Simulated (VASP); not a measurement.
# Se (P3_221) in VASP: a series of runs

The runs below take Se through single point, with r2SCAN.

Program: VASP 6.6.1. These are calculated values, not measurements. Logs are shortened: lines on timing, memory, paths and dates and some standing lists are left out, and cuts for length are marked.

## 1. The cell of the first run

It takes space group P3_221 (No. 154, trigonal). Conventional cell: a = 4.354 Å, b = 4.354 Å, c = 5.010 Å, α = 90.00°, β = 90.00°, γ = 120.00°. Within 3.1 Å of Se (site symmetry 2) lie 2 Se at 2.38 Å.

## 2. Single point, r2SCAN (27.42 Å³/atom)

Contents of POSCAR:

```
Se
1.0
    4.3544148160      0.0000000000      0.0000000000
   -2.1772074080      3.7710338493      0.0000000000
    0.0000000000      0.0000000000      5.0101831411
Se
3
Direct
    0.2250579091      0.0000000000      0.1666666667
    0.0000000000      0.2250579091      0.8333333333
    0.7749420909      0.7749420909      0.5000000000
```

Contents of INCAR.step1:

```
ALGO     = Normal         # electronic algorithm
EDIFF    = 1E-4           # SCF threshold, eV
ENCUT    = 520            # plane-wave cutoff, eV
GGA      = PE             # functional
ISMEAR   = 0              # smearing method
LASPH    = True           # aspherical terms in the spheres
LCHARG   = False          # write CHGCAR
LREAL    = False          # projectors in reciprocal space
LWAVE    = True           # write WAVECAR
NBANDS   = 16             # bands
NELM     = 80             # most SCF steps
PREC     = Accurate       # precision mode
SIGMA    = 0.02           # smearing width, eV
```

Contents of INCAR.step2:

```
ALGO     = Normal         # electronic algorithm
EDIFF    = 1E-6           # SCF threshold, eV
ENCUT    = 520            # plane-wave cutoff, eV
ISIF     = 2              # what is computed and relaxed
ISMEAR   = 0              # smearing method
ISTART   = 1            
LASPH    = True           # aspherical terms in the spheres
LCHARG   = False          # write CHGCAR
LMIXTAU  = True         
LREAL    = False          # projectors in reciprocal space
LWAVE    = False          # write WAVECAR
METAGGA  = R2SCAN         # meta-GGA
NBANDS   = 16             # bands
NELM     = 80             # most SCF steps
PREC     = Accurate       # precision mode
SIGMA    = 0.02           # smearing width, eV
```

Contents of KPOINTS:

```
k-points
0
Gamma
  6 6 6
```

Potentials or basis: VASP PAW PBE potentials, release 64 (Se).

The run is started by

```console
cat potpaw_PBE.64/Se/POTCAR > POTCAR
cp INCAR.step1 INCAR
mpirun -np 1 vasp_std > vasp.out
cp INCAR.step2 INCAR
mpirun -np 1 vasp_std > vasp.out
```

OUTCAR:

```text
EDIFF = 1E-6
   ENCUT = 520
   ISIF = 2
   ISMEAR = 0
   ISTART = 1
   LASPH = True
   LREAL = False
   METAGGA = R2SCAN
   NELM = 80
   PREC = Accurate

 ion  position               nearest neighbor table
   1  0.225  0.000  0.167-   3 2.38   2 2.38
   2  0.000  0.225  0.833-   3 2.38   1 2.38
   3  0.775  0.775  0.500-   1 2.38   2 2.38

  LATTYP: Found a hexagonal cell.
 ALAT       =     4.3544148160
 C/A-ratio  =     1.1505984967

  Lattice vectors:

 A1 = (   4.3544148160,   0.0000000000,   0.0000000000)
 A2 = (  -2.1772074080,   3.7710338493,   0.0000000000)
 A3 = (   0.0000000000,   0.0000000000,   5.0101831411)

Analysis of symmetry for initial positions (statically):
=====================================================================
 Subroutine PRICEL returns:
 Original cell was already a primitive cell.

 Routine SETGRP: Setting up the symmetry group for a
 hexagonal supercell.

 Subroutine GETGRP returns: Found  6 space group operations
 (whereof  2 operations were pure point group operations)
 out of a pool of 24 trial point group operations.

The static configuration has the point symmetry C_2 .
 The point group associated with its full space group is D_3 .

Analysis of symmetry for dynamics (positions and initial velocities):
=====================================================================
 Subroutine PRICEL returns:
 Original cell was already a primitive cell.

 Routine SETGRP: Setting up the symmetry group for a
 hexagonal supercell.

 Subroutine GETGRP returns: Found  6 space group operations
 (whereof  2 operations were pure point group operations)
 out of a pool of 24 trial point group operations.

The dynamic configuration has the point symmetry C_2 .
 The point group associated with its full space group is D_3 .

 Subroutine INISYM returns: Found  6 space group operations
 (whereof  2 operations are pure point group operations),
 and found     1 'primitive' translations

----------------------------------------------------------------------------------------

                                     Primitive cell

  volume of cell :      82.2704

  direct lattice vectors                    reciprocal lattice vectors
     4.354414816  0.000000000  0.000000000     0.229651984  0.132589635  0.000000000
    -2.177207408  3.771033849  0.000000000     0.000000000  0.265179269  0.000000000
     0.000000000  0.000000000  5.010183141     0.000000000  0.000000000  0.199593502

  length of vectors
     4.354414816  4.354414816  5.010183141     0.265179269  0.265179269  0.199593502

  position of ions in fractional coordinates (direct lattice)
     0.225057909  0.000000000  0.166666667
     0.000000000  0.225057909  0.833333333
     0.774942091  0.774942091  0.500000000

  ion indices of the primitive-cell ions
   primitive index   ion index
                 1           1
                 2           2
                 3           3

----------------------------------------------------------------------------------------

 KPOINTS: k-points

Automatic generation of k-mesh.
 Grid dimensions read from file:
 generate k-points for:    6    6    6

 Generating k-lattice:

  Cartesian coordinates                     Fractional coordinates (reciprocal lattice)
     0.038275331  0.022098272  0.000000000     0.166666667  0.000000000  0.000000000
     0.000000000  0.044196545  0.000000000     0.000000000  0.166666667  0.000000000
     0.000000000  0.000000000  0.033265584     0.000000000  0.000000000  0.166666667

  Length of vectors
     0.044196545  0.044196545  0.033265584

  Shift w.r.t. Gamma in fractional coordinates (k-lattice)
     0.000000000  0.000000000  0.000000000

 Subroutine IBZKPT returns following result:
 ===========================================

 Found     34 irreducible k-points:

 Following reciprocal coordinates:
            Coordinates               Weight
  0.000000  0.000000  0.000000      1.000000
  0.166667  0.000000  0.000000      6.000000
  0.333333  0.000000  0.000000      6.000000
  0.500000  0.000000  0.000000      3.000000
  0.166667  0.166667  0.000000      6.000000
  0.333333  0.166667  0.000000     12.000000
[... 16 lines left out ...]
  0.500000  0.000000  0.333333      6.000000
  0.166667  0.166667  0.333333     12.000000
 [... further k-points ...]
   k-points           NKPTS =     34   k-points in BZ     NKDIM =     34   number of bands    NBANDS=     16
   number of dos      NEDOS =    301   number of ions     NIONS =      3
   total plane-waves  NPLWV =  40960
   dimension x,y,z NGX =    32 NGY =   32 NGZ =   40
   dimension x,y,z NGXF=    64 NGYF=   64 NGZF=   80
   ions per type =               3
   NGX,Y,Z   is equivalent  to a cutoff of  12.22, 12.22, 13.27 a.u.
   NGXF,Y,Z  is equivalent  to a cutoff of  24.43, 24.43, 26.55 a.u.
 SYSTEM =  unknown system
   PREC   = accura    normal or accurate (medium, high low for compatibility)
   ISTART =      1    job   : 0-new  1-cont  2-samecut
[... 60 lines left out ...]
 Fermi energy:         2.4897195695

 k-point     1 :       0.0000    0.0000    0.0000
  band No.  band energies     occupation
      1     -14.0822      2.00000
      2      -9.8069      2.00000
      3      -9.8069      2.00000
      4      -1.5975      2.00000
      5      -1.5975      2.00000
      6      -1.4558      2.00000
[... 8 lines left out ...]
     15       9.2721      0.00000
     16      11.2654      0.00000

 k-point     2 :       0.1667    0.0000    0.0000
  band No.  band energies     occupation
      1     -13.9723      2.00000
      2      -9.9036      2.00000
      3      -9.7935      2.00000
      4      -2.3023      2.00000
      5      -1.9248      2.00000
      6      -1.2917      2.00000
[... 8 lines left out ...]
     15      10.2550      0.00000
     16      11.2711      0.00000

 k-point     3 :       0.3333    0.0000    0.0000
  band No.  band energies     occupation
      1     -13.7237      2.00000
      2     -10.1507      2.00000
      3      -9.7655      2.00000
      4      -2.8577      2.00000
      5      -2.3417      2.00000
      6      -1.3257      2.00000
[... 8 lines left out ...]
     15      11.5193      0.00000
     16      12.3996      0.00000

 k-point     4 :       0.5000    0.0000    0.0000
  band No.  band energies     occupation
      1     -13.5796      2.00000
      2     -10.3062      2.00000
      3      -9.7510      2.00000
      4      -2.9827      2.00000
      5      -2.5153      2.00000
      6      -1.1712      2.00000
[... 8 lines left out ...]
     15      12.7437      0.00000
     16      12.8079      0.00000

 k-point     5 :       0.1667    0.1667    0.0000
  band No.  band energies     occupation
      1     -13.7908      2.00000
      2     -10.0443      2.00000
      3      -9.8114      2.00000
      4      -2.6786      2.00000
      5      -2.4148      2.00000
      6      -1.1581      2.00000
[... 8 lines left out ...]
     15      11.0087      0.00000
     16      11.7683      0.00000

 k-point     6 :       0.3333    0.1667    0.0000
  band No.  band energies     occupation
      1     -13.5829      2.00000
      2     -10.2095      2.00000
      3      -9.8540      2.00000
      4      -2.8957      2.00000
      5      -2.6337      2.00000
      6      -1.0352      2.00000
[... 8 lines left out ...]
     15      11.9886      0.00000
     16      12.5123      0.00000
[... 267 lines left out ...]
 k-point    21 :       0.3333    0.0000    0.3333
  band No.  band energies     occupation
      1     -13.2150      2.00000
      2     -11.8286      2.00000
      3      -8.4588      2.00000
      4      -3.3069      2.00000
      5      -2.4442      2.00000
      6      -1.4554      2.00000
[... 8 lines left out ...]
     15      10.9796      0.00000
     16      11.7380      0.00000

 k-point    22 :       0.0000    0.3333    0.3333
  band No.  band energies     occupation
      1     -13.2219      2.00000
      2     -11.8068      2.00000
      3      -8.5125      2.00000
      4      -3.1401      2.00000
      5      -2.3333      2.00000
      6      -1.4272      2.00000
[... 8 lines left out ...]
     15      10.6441      0.00000
     16      11.4005      0.00000

 k-point    23 :       0.5000    0.0000    0.3333
  band No.  band energies     occupation
      1     -13.0909      2.00000
      2     -11.7501      2.00000
      3      -8.7308      2.00000
      4      -3.4879      2.00000
      5      -2.5866      2.00000
      6      -1.6114      2.00000
[... 8 lines left out ...]
     15      12.2142      0.00000
     16      12.2411      0.00000

 k-point    24 :       0.1667    0.1667    0.3333
  band No.  band energies     occupation
      1     -13.2783      2.00000
      2     -11.8512      2.00000
      3      -8.3614      2.00000
      4      -3.0648      2.00000
      5      -2.3472      2.00000
      6      -1.3777      2.00000
[... 8 lines left out ...]
     15      10.6917      0.00000
     16      11.0565      0.00000

 [... further k-points ...]

------------------------ aborting loop because EDIFF is reached ----------------------------------------

  FORCE on cell =-STRESS in cart. coord.  units (eV):
  Direction    XX          YY          ZZ          XY          YZ          ZX
  --------------------------------------------------------------------------------------
  -------------------------------------------------------------------------------------
  Total        0.3719370      0.3719370      0.3942044     -0.0000000      0.0000000      0.0000000
  in kB        7.2432952      7.2432952      7.6769416     -0.0000000      0.0000000      0.0000000
  external PRESSURE =       7.3878440 kB  Pullay stress =       0.0000000 kB

 VOLUME and BASIS-vectors are now :
 -----------------------------------------------------------------------------
  energy-cutoff  :      520.00
  volume of cell :       82.27
      direct lattice vectors                 reciprocal lattice vectors
     4.354414816  0.000000000  0.000000000     0.229651984  0.132589635  0.000000000
    -2.177207408  3.771033849  0.000000000     0.000000000  0.265179269  0.000000000
     0.000000000  0.000000000  5.010183141     0.000000000  0.000000000  0.199593502

 POSITION                                       TOTAL-FORCE (eV/Angst)
 -----------------------------------------------------------------------------------
      0.98000      0.00000      0.83503         0.003111      0.000000      0.000000
     -0.49000      0.84870      4.17515        -0.001555      0.002694     -0.000000
      1.68721      2.92233      2.50509        -0.001555     -0.002694     -0.000000
 -----------------------------------------------------------------------------------
    total drift:                                0.000000      0.000000     -0.000000

  FREE ENERGIE OF THE ION-ELECTRON SYSTEM (eV)
  ---------------------------------------------------
  free  energy   TOTEN  =       -42.9166995616 eV

  energy  without entropy=      -42.9166995616  energy(sigma->0) =      -42.91669956
```

It took 1.9 min on 1 thread of Intel Xeon Platinum 8259CL at 2.50GHz (Skylake/Cascade Lake), shared host; peak memory 0.21 GiB.

Results:

```yaml
Free_energy: -42.9167 eV
Pressure: 0.7 GPa
Largest_force: 0.003 eV/Å
Band_gap_on_the_k_mesh: 1.16 eV (least direct gap 1.37 eV)
```

Forces on the atoms (eV/Å):
```
Se   0.003  0.000  0.000
Se  -0.002  0.003  0.000
Se  -0.002 -0.003  0.000
```

Caveat: the PAW data sets were made with another functional, which shifts forces and pressure a little. A k mesh can miss the band edges.

## 3. Single point, r2SCAN (28.30 Å³/atom)

This run uses another cell than the first one, of 28.30 Å³/atom.

Contents of POSCAR:

```
Se
1.0
    4.4296662729      0.0000000000      0.0000000000
   -2.2148331365      3.8362035226      0.0000000000
    0.0000000000      0.0000000000      4.9959152647
Se
3
Direct
    0.2211693963      0.0000000000      0.1666666667
    0.0000000000      0.2211693963      0.8333333333
    0.7788306037      0.7788306037      0.5000000000
```

Contents of INCAR.step1:

```
SYSTEM = Se
PREC     = Accurate       ! precision mode
ENCUT    = 520            ! plane-wave cutoff, eV
ISMEAR   = 0              ! smearing method
SIGMA    = 0.02           ! smearing width, eV
LREAL    = .False.        ! projectors in reciprocal space
LASPH    = .True.         ! aspherical terms in the spheres
NELM     = 100            ! most SCF steps
NBANDS   = 16             ! bands
GGA      = PE             ! functional
ALGO     = Normal         ! electronic algorithm
EDIFF    = 1E-4           ! SCF threshold, eV
LWAVE    = .True.         ! write WAVECAR
LCHARG   = .False.        ! write CHGCAR
```

Contents of INCAR.step2:

```
SYSTEM = Se
PREC     = Accurate       ! precision mode
ENCUT    = 520            ! plane-wave cutoff, eV
EDIFF    = 1E-7           ! SCF threshold, eV
ISMEAR   = 0              ! smearing method
SIGMA    = 0.02           ! smearing width, eV
LREAL    = .False.        ! projectors in reciprocal space
LASPH    = .True.         ! aspherical terms in the spheres
NELM     = 100            ! most SCF steps
ALGO     = Normal         ! electronic algorithm
ISIF     = 2              ! what is computed and relaxed
LWAVE    = .False.        ! write WAVECAR
LCHARG   = .True.         ! write CHGCAR
METAGGA  = R2SCAN         ! meta-GGA
LMIXTAU  = .True.       
LELF     = .True.         ! ELF
LVHAR    = .True.       
NBANDS   = 16             ! bands
ISTART   = 1
```

Contents of KPOINTS:

```
Automatic mesh
0
Gamma
  6 6 6
  0 0 0
```

Potentials or basis: VASP PAW PBE potentials, release 64 (Se).

The run is started by

```console
cat potpaw_PBE.64/Se/POTCAR > POTCAR
cp INCAR.step1 INCAR
mpirun -np 1 vasp_std > vasp.out
cp INCAR.step2 INCAR
mpirun -np 1 vasp_std > vasp.out
```

It took 3.2 min on 1 thread of Intel Xeon Platinum 8259CL at 2.50GHz (Skylake/Cascade Lake), shared host; peak memory 0.23 GiB.

The run converged. Its results:

```yaml
Free_energy: -42.9252 eV
Pressure: 0.3 GPa
Band_gap_on_the_k_mesh: 1.25 eV (least direct gap 1.49 eV)
```

Levels at points of the mesh, in eV from the valence-band top:
```
           k point  band 7  band 8  band 9  band 10  band 11  band 12
(0.00, 0.00, 0.00)   -2.09   -2.09   -0.42     2.17     2.17     2.50
(0.50, 0.00, 0.00)   -2.85   -1.86   -1.02     2.23     2.67     4.28
(0.00, 0.00, 0.50)   -1.50   -1.50   -1.16     1.48     1.57     1.57
(0.50, 0.00, 0.50)   -1.80   -1.34    0.00     1.79     2.92     3.22
```

Caveat: the PAW data sets were made with another functional, which shifts forces and pressure a little.

## 4. Single point, r2SCAN

This run uses another cell than the first one, of 29.17 Å³/atom.

Contents of POSCAR:

```
Se
1.0
    4.4975921611      0.0000000000      0.0000000000
   -2.2487960806      3.8950290673      0.0000000000
    0.0000000000      0.0000000000      4.9960319036
Se
3
Direct
    0.2173721218      0.0000000000      0.1666666667
    0.0000000000      0.2173721218      0.8333333333
    0.7826278782      0.7826278782      0.5000000000
```

Contents of INCAR.step1:

```
ALGO = Normal
EDIFF = 1E-4
ENCUT = 520
GGA = PE
ISMEAR = 0
LASPH = T
LCHARG = F
LREAL = F
LWAVE = T
NBANDS = 16
NELM = 60
PREC = Accurate
SIGMA = 0.02
```

Contents of INCAR.step2:

```
ALGO = Normal
EDIFF = 1E-7
ENCUT = 520
ISIF = 2
ISMEAR = 0
ISTART = 1
LASPH = T
LCHARG = F
LMIXTAU = T
LREAL = F
LWAVE = F
METAGGA = R2SCAN
NBANDS = 16
NELM = 60
PREC = Accurate
SIGMA = 0.02
```

Contents of KPOINTS:

```
k-points
0
Gamma
  6 6 6
```

The run is started by

```console
cat potpaw_PBE.64/Se/POTCAR > POTCAR
cp INCAR.step1 INCAR
mpirun -np 1 vasp_std > vasp.out
cp INCAR.step2 INCAR
mpirun -np 1 vasp_std > vasp.out
```

Wall time 3 min (1 thread of Intel Xeon Platinum 8259CL at 2.50GHz (Skylake/Cascade Lake), shared host); peak memory 0.23 GiB.

Results (log left out):

- Free energy: -42.9280 eV
- Pressure: 0.0 GPa
- Band gap on the k mesh: 1.30 eV (least direct gap 1.56 eV)

Forces on the atoms (eV/Å):
```
Se   0.003  0.000  0.000
Se  -0.001  0.002  0.000
Se  -0.001 -0.002  0.000
```

Stress tensor (GPa, compression positive):
```
 0.01  0.00  0.00
 0.00  0.01  0.00
 0.00  0.00 -0.07
```

Levels at points of the mesh, in eV from the valence-band top:
```
           k point  band 5  band 6  band 7  band 8  band 9  band 10  band 11  band 12  band 13  band 14
(0.00, 0.00, 0.00)   -3.98   -3.66   -2.06   -2.06   -0.40     2.24     2.24     2.58     6.47     7.02
(0.50, 0.00, 0.00)   -4.69   -3.30   -2.74   -1.86   -0.97     2.30     2.76     4.23     6.02     7.98
(0.00, 0.00, 0.50)   -3.47   -3.47   -1.45   -1.45   -1.09     1.54     1.64     1.64     6.99     7.97
(0.50, 0.00, 0.50)   -4.44   -4.22   -1.67   -1.24    0.00     1.80     2.90     3.28     6.72     8.48
```

Caveat: the PAW data sets were made with another functional, which shifts forces and pressure a little. A k mesh can miss the band edges.

## 5. The runs side by side

```csv
cell,gap on the mesh (eV),pressure (GPa)
"a = 4.354, b = 4.354, c = 5.010 Å, angles 90.0, 90.0, 120.0°, 3 atoms, atomic positions A",1.16,0.7
"a = 4.430, b = 4.430, c = 4.996 Å, angles 90.0, 90.0, 120.0°, 3 atoms, atomic positions B",1.25,0.3
"a = 4.498, b = 4.498, c = 4.996 Å, angles 90.0, 90.0, 120.0°, 3 atoms, atomic positions C",1.30,0.0
```

Alike in all rows: task single point; level r2SCAN; potentials or basis VASP PAW PBE potentials, release 64 (Se); no spin polarisation; k mesh 6 × 6 × 6; cutoff (eV) 520; smearing gaussian 0.02 eV.

Caveats: the PAW data sets were made with another functional, which shifts forces and pressure a little.

Absolute energies hang on the potentials; compare differences alone.
